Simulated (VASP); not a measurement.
# HfGe (Pm-3m) in VASP: single point with PBE

Aim: the single point of HfGe with PBE.

All numbers are computed with VASP 6.6.1; they aren't measurements. Logs are shortened: lines on timing, memory, paths and dates and some standing lists are left out, and cuts for length are marked.

### Step 1. The cell of the first run

It takes space group Pm-3m (No. 221, cubic). The conventional cell has a = 3.596 Å, b = 3.596 Å, c = 3.596 Å, α = 90.00°, β = 90.00°, γ = 90.00°. Hf (site symmetry m-3m) has 8 Ge at 3.11 Å and 6 Hf at 3.60 Å within 4.1 Å. Ge (site symmetry m-3m) has 8 Hf at 3.11 Å and 6 Ge at 3.60 Å within 4.1 Å.

The cell was built from a structure type or drawn by symmetry, and may not be a known phase.

### Step 2. Single point, PBE

Input file INCAR:

```
ALGO = Normal ; EDIFF = 1E-6
ENCUT = 500 ; GGA = PE
GGA_COMPAT = False ; ISIF = 2
ISMEAR = -1 ; LASPH = True
LCHARG = False ; LREAL = False
LWAVE = False ; NBANDS = 19
NELM = 120 ; PREC = Accurate
SIGMA = 0.05
```

Input file KPOINTS:

```
k-points
0
Gamma
  7 7 7
```

Input file POSCAR:

```
HfGe
1.0
    3.5957693100      0.0000000000      0.0000000000
    0.0000000000      3.5957693100      0.0000000000
    0.0000000000      0.0000000000      3.5957693100
Hf Ge
1 1
Direct
    0.0000000000      0.0000000000      0.0000000000
    0.5000000000      0.5000000000      0.5000000000
```

Potentials or basis: VASP PAW PBE potentials, release 64 (Hf_pv, Ge_d).

Launch:

```sh
$ cat potpaw_PBE.64/Hf_pv/POTCAR potpaw_PBE.64/Ge_d/POTCAR > POTCAR
$ mpirun -np 1 vasp_std > vasp.out
```

OUTCAR:

```text
EDIFF = 1E-6
   ENCUT = 500
   GGA = PE
   ISIF = 2
   ISMEAR = -1
   LASPH = True
   LREAL = False
   NELM = 120
   PREC = Accurate

 ion  position               nearest neighbor table
   1  0.000  0.000  0.000-   2 3.11   2 3.11   2 3.11   2 3.11   2 3.11   2 3.11   2 3.11   2 3.11

   2  0.500  0.500  0.500-   1 3.11   1 3.11   1 3.11   1 3.11   1 3.11   1 3.11   1 3.11   1 3.11

  LATTYP: Found a simple cubic cell.
 ALAT       =     3.5957693100

  Lattice vectors:

 A1 = (   3.5957693100,   0.0000000000,   0.0000000000)
 A2 = (   0.0000000000,   3.5957693100,   0.0000000000)
 A3 = (   0.0000000000,   0.0000000000,   3.5957693100)

Analysis of symmetry for initial positions (statically):
=====================================================================
 Subroutine PRICEL returns:
 Original cell was already a primitive cell.

 Routine SETGRP: Setting up the symmetry group for a
 simple cubic supercell.

 Subroutine GETGRP returns: Found 48 space group operations
 (whereof 48 operations were pure point group operations)
 out of a pool of 48 trial point group operations.

The static configuration has the point symmetry O_h .

Analysis of symmetry for dynamics (positions and initial velocities):
=====================================================================
 Subroutine PRICEL returns:
 Original cell was already a primitive cell.

 Routine SETGRP: Setting up the symmetry group for a
 simple cubic supercell.

 Subroutine GETGRP returns: Found 48 space group operations
 (whereof 48 operations were pure point group operations)
 out of a pool of 48 trial point group operations.

The dynamic configuration has the point symmetry O_h .

 Subroutine INISYM returns: Found 48 space group operations
 (whereof 48 operations are pure point group operations),
 and found     1 'primitive' translations

----------------------------------------------------------------------------------------

                                     Primitive cell

  volume of cell :      46.4917

  direct lattice vectors                    reciprocal lattice vectors
     3.595769310  0.000000000  0.000000000     0.278104604  0.000000000  0.000000000
     0.000000000  3.595769310  0.000000000     0.000000000  0.278104604  0.000000000
     0.000000000  0.000000000  3.595769310     0.000000000  0.000000000  0.278104604

  length of vectors
     3.595769310  3.595769310  3.595769310     0.278104604  0.278104604  0.278104604

  position of ions in fractional coordinates (direct lattice)
     0.000000000  0.000000000  0.000000000
     0.500000000  0.500000000  0.500000000

  ion indices of the primitive-cell ions
   primitive index   ion index
                 1           1
                 2           2

----------------------------------------------------------------------------------------

 KPOINTS: k-points

Automatic generation of k-mesh.
 Grid dimensions read from file:
 generate k-points for:    7    7    7

 Generating k-lattice:

  Cartesian coordinates                     Fractional coordinates (reciprocal lattice)
     0.039729229  0.000000000  0.000000000     0.142857143  0.000000000  0.000000000
     0.000000000  0.039729229  0.000000000     0.000000000  0.142857143  0.000000000
     0.000000000  0.000000000  0.039729229     0.000000000  0.000000000  0.142857143

  Length of vectors
     0.039729229  0.039729229  0.039729229

  Shift w.r.t. Gamma in fractional coordinates (k-lattice)
     0.000000000  0.000000000  0.000000000

 Subroutine IBZKPT returns following result:
 ===========================================

 Found     20 irreducible k-points:

 Following reciprocal coordinates:
            Coordinates               Weight
  0.000000  0.000000  0.000000      1.000000
  0.142857  0.000000  0.000000      6.000000
  0.285714  0.000000  0.000000      6.000000
  0.428571  0.000000  0.000000      6.000000
  0.142857  0.142857  0.000000     12.000000
  0.285714  0.142857  0.000000     24.000000
[... 12 lines left out ...]
  0.428571  0.428571  0.285714     24.000000
  0.428571  0.428571  0.428571      8.000000
   k-points           NKPTS =     20   k-points in BZ     NKDIM =     20   number of bands    NBANDS=     19
   number of dos      NEDOS =    301   number of ions     NIONS =      2
   total plane-waves  NPLWV =  21952
   dimension x,y,z NGX =    28 NGY =   28 NGZ =   28
   dimension x,y,z NGXF=    56 NGYF=   56 NGZF=   56
   ions per type =               1   1
   NGX,Y,Z   is equivalent  to a cutoff of  12.95, 12.95, 12.95 a.u.
   NGXF,Y,Z  is equivalent  to a cutoff of  25.89, 25.89, 25.89 a.u.
 SYSTEM =  unknown system
   PREC   = accura    normal or accurate (medium, high low for compatibility)
   ISTART =      0    job   : 0-new  1-cont  2-samecut
   ICHARG =      2    charge: 1-file 2-atom 10-const
   ISPIN  =      1    spin polarized calculation?
   LNONCOLLINEAR =      F non collinear calculations
   LSORBIT =      F    spin-orbit coupling
   LASPH  =      T    aspherical Exc in radial PAW
   ENCUT  =  500.0 eV  36.75 Ry    6.06 a.u.   6.56  6.56  6.56*2*pi/ulx,y,z
   NELM   =    120;   NELMIN=  2; NELMDL= -5     # of ELM steps
   EDIFF  = 0.1E-05   stopping-criterion for ELM
   LREAL  =      F    real-space projection
   EDIFFG = 0.1E-04   stopping-criterion for IOM
   NSW    =      0    number of steps for IOM
   IBRION =     -1    ionic relax: 0-MD 1-quasi-New 2-CG
   NFREE  =      0    steps in history (QN), initial steepest desc. (CG)
   ISIF   =      2    stress and relaxation
   ISYM   =      2    0-nonsym 1-usesym 2-fastsym
   POTIM  = 0.5000    time-step for ionic-motion
   TEBEG  =    0.0;   TEEND  =   0.0 temperature during run
   PSTRESS=    0.0 pullay stress
   NELECT =      24.0000    total number of electrons
   NUPDOWN=      -1.0000    fix difference up-down
   EMIN   =  10.00;   EMAX   =-10.00  energy-range for DOS
   EFERMI =   0.00;   METHOD = LEGACY
   ISMEAR =    -1;   SIGMA  =   0.05  broadening in eV -4-tet -1-fermi 0-gaus
   EFERMI_NEDOS =   21; number of points for ismear=-14 and -15
   IALGO  =     38    algorithm
   IMIX   =      4    mixing-type and parameters
     AMIX     =   0.40;   BMIX     =  1.00
     AMIX_MAG =   1.60;   BMIX_MAG =  1.00
  volume/ion in A,a.u.               =      23.25       156.87
  Fermi-wavevector in a.u.,A,eV,Ry     =   1.313268  2.481717 23.465605  1.724673
  Thomas-Fermi vector in A             =   2.443603
   LORBIT       =      0    0 simple, 1 ext, 2 COOP (PROOUT), +10 PAW based schemes
   GGA     = PE    functional components
   LHFCALC =     F    Hartree Fock is set to
   AEXX    =    0.0000 exact exchange contribution
   IVDW    =     0    specifies the selected vdW correction
   LEPSILON=     F    determine dielectric tensor
   LRPA    =     F    only Hartree local field effects (RPA)
 non-spin polarized calculation
  energy-cutoff  :      500.00
  volume of cell :       46.49
 maximum number of plane-waves:      1197
 NGX is ok and might be reduce to    28
   NGX = 13   NGY = 13   NGZ = 13

 number of electron      24.0000000 magnetization

 Free energy of the ion-electron system (eV)
  ---------------------------------------------------
  ext. energy  EPLUGINS =         0.00000000
  ---------------------------------------------------
  free energy    TOTEN  =       -14.46469105 eV

  energy without entropy =      -14.44229318  energy(sigma->0) =      -14.45349212

 E-fermi :   4.8019     XC(G=0): -10.7355

 val. band max:        4.7995702561   @ k =   0.2857   0.1429   0.0000
 cond. band min:       4.9222738516   @ k =   0.2857   0.2857   0.0000
 fundamental gap:      0.1227035954
 Fermi energy:         4.8018906654

 k-point     1 :       0.0000    0.0000    0.0000
  band No.  band energies     occupation
      1     -26.6023      2.00000
      2     -26.6023      2.00000
      3     -26.6023      2.00000
      4     -19.3562      2.00000
      5     -19.3562      2.00000
      6     -19.3521      2.00000
[... 11 lines left out ...]
     18       7.5695      0.00000
     19      14.8318      0.00000

 k-point     2 :       0.1429    0.0000    0.0000
  band No.  band energies     occupation
      1     -26.6244      2.00000
      2     -26.6006      2.00000
      3     -26.6006      2.00000
      4     -19.3560      2.00000
      5     -19.3530      2.00000
      6     -19.3526      2.00000
[... 11 lines left out ...]
     18       9.1501      0.00000
     19      13.8172      0.00000

 k-point     3 :       0.2857    0.0000    0.0000
  band No.  band energies     occupation
      1     -26.6735      2.00000
      2     -26.5967      2.00000
      3     -26.5967      2.00000
      4     -19.3556      2.00000
      5     -19.3537      2.00000
      6     -19.3537      2.00000
[... 11 lines left out ...]
     18      10.5432      0.00000
     19      12.2815      0.00000

 k-point     4 :       0.4286    0.0000    0.0000
  band No.  band energies     occupation
      1     -26.7125      2.00000
      2     -26.5935      2.00000
      3     -26.5935      2.00000
      4     -19.3553      2.00000
      5     -19.3545      2.00000
      6     -19.3545      2.00000
[... 11 lines left out ...]
     18      11.0576      0.00000
     19      11.3064      0.00000

 k-point     5 :       0.1429    0.1429    0.0000
  band No.  band energies     occupation
      1     -26.6233      2.00000
      2     -26.6215      2.00000
      3     -26.5988      2.00000
      4     -19.3544      2.00000
      5     -19.3533      2.00000
      6     -19.3530      2.00000
[... 11 lines left out ...]
     18      10.7133      0.00000
     19      13.9555      0.00000
[... 246 lines left out ...]
      2     -26.6578      2.00000
      3     -26.6578      2.00000
      4     -19.3583      2.00000
      5     -19.3562      2.00000
      6     -19.3562      2.00000
[... 11 lines left out ...]
     18      10.2484      0.00000
     19      13.7880      0.00000

 k-point    18 :       0.4286    0.2857    0.2857
  band No.  band energies     occupation
      1     -26.6960      2.00000
      2     -26.6552      2.00000
      3     -26.6542      2.00000
      4     -19.3599      2.00000
      5     -19.3568      2.00000
      6     -19.3565      2.00000
[... 11 lines left out ...]
     18      10.8335      0.00000
     19      12.2483      0.00000

 k-point    19 :       0.4286    0.4286    0.2857
  band No.  band energies     occupation
      1     -26.6919      2.00000
      2     -26.6916      2.00000
      3     -26.6509      2.00000
      4     -19.3600      2.00000
      5     -19.3575      2.00000
      6     -19.3574      2.00000
[... 11 lines left out ...]
     18      11.1740      0.00000
     19      12.0546      0.00000

 k-point    20 :       0.4286    0.4286    0.4286
  band No.  band energies     occupation
      1     -26.6880      2.00000
      2     -26.6877      2.00000
      3     -26.6877      2.00000
      4     -19.3588      2.00000
      5     -19.3579      2.00000
      6     -19.3579      2.00000
[... 11 lines left out ...]
     18      10.7399      0.00000
     19      11.6928      0.00000

------------------------ aborting loop because EDIFF is reached ----------------------------------------

  FORCE on cell =-STRESS in cart. coord.  units (eV):
  Direction    XX          YY          ZZ          XY          YZ          ZX
  --------------------------------------------------------------------------------------
  -------------------------------------------------------------------------------------
  Total       -4.6659907     -4.6659907     -4.6659907     -0.0000000      0.0000000     -0.0000000
  in kB     -160.7973855   -160.7973855   -160.7973855     -0.0000000      0.0000000     -0.0000000
  external PRESSURE =    -160.7973855 kB  Pullay stress =       0.0000000 kB

 VOLUME and BASIS-vectors are now :
 -----------------------------------------------------------------------------
  energy-cutoff  :      500.00
  volume of cell :       46.49
      direct lattice vectors                 reciprocal lattice vectors
     3.595769310  0.000000000  0.000000000     0.278104604  0.000000000  0.000000000
     0.000000000  3.595769310  0.000000000     0.000000000  0.278104604  0.000000000
     0.000000000  0.000000000  3.595769310     0.000000000  0.000000000  0.278104604

 POSITION                                       TOTAL-FORCE (eV/Angst)
 -----------------------------------------------------------------------------------
      0.00000      0.00000      0.00000         0.000000      0.000000      0.000000
      1.79788      1.79788      1.79788         0.000000      0.000000      0.000000
 -----------------------------------------------------------------------------------
    total drift:                                0.000000      0.000000      0.000000

  FREE ENERGIE OF THE ION-ELECTRON SYSTEM (eV)
  ---------------------------------------------------
  free  energy   TOTEN  =       -14.4646910518 eV

  energy  without entropy=      -14.4422931809  energy(sigma->0) =      -14.45349212
```

Run time: 25 s. Hardware: 1 thread of Intel Xeon 8259CL, shared host; peak memory 0.16 GiB.

Results:

```
Free energy            : -14.4647 eV
Pressure               : -16.1 GPa
Band gap on the k mesh : zero (bands 12 and 13 overlap by 1.73 eV)
```

Caveat: the cell stands under tension; spin-orbit coupling is left out, which moves the levels of the heavy elements.
